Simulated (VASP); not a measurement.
# InP: single point with PBE

InP:

```
In P
1.0
     0.00000    2.97984    2.97984
     2.97984    0.00000    2.97984
     2.97984    2.97984    0.00000
In P
1 1
Direct
  0.00000 0.00000 0.00000
  0.25000 0.25000 0.25000
```

```
Program                : VASP 6.6.1
Task                   : single point
Functional             : PBE
Potentials or basis    : VASP PAW PBE potentials, release 64 (In_d, P)
Cutoff                 : 500 eV
k mesh                 : 8 × 8 × 8
Occupations            : gaussian, width 0.02 eV
Spin                   : no spin polarisation
Dipole correction      : no
Further INCAR settings : ALGO = Normal; EDIFF = 1e-06; NBANDS = 16
```

The pressure is -0.1 GPa and the band gap on the k mesh is 0.44 eV.

Levels at points of the mesh, in eV from the valence-band top:
| k point | band 7 | band 8 | band 9 | band 10 | band 11 | band 12 |
| --- | --- | --- | --- | --- | --- | --- |
| (0.00, 0.00, 0.00) | 0.00 | 0.00 | 0.00 | 0.44 | 4.09 | 4.09 |
| (0.50, 0.00, 0.00) | -5.47 | -0.90 | -0.90 | 1.38 | 4.80 | 4.80 |
| (0.50, 0.50, 0.00) | -5.54 | -2.16 | -2.16 | 1.85 | 2.26 | 8.91 |

Run time: 15 s on 1 thread of Intel(R) Xeon(R) Processor (Emerald Rapids), with other jobs on the host, peak memory 0.18 GiB.

Caveat: semilocal functionals underestimate gaps, and a narrow one can read as zero; spin-orbit coupling is left out, which moves the levels of the heavy elements.
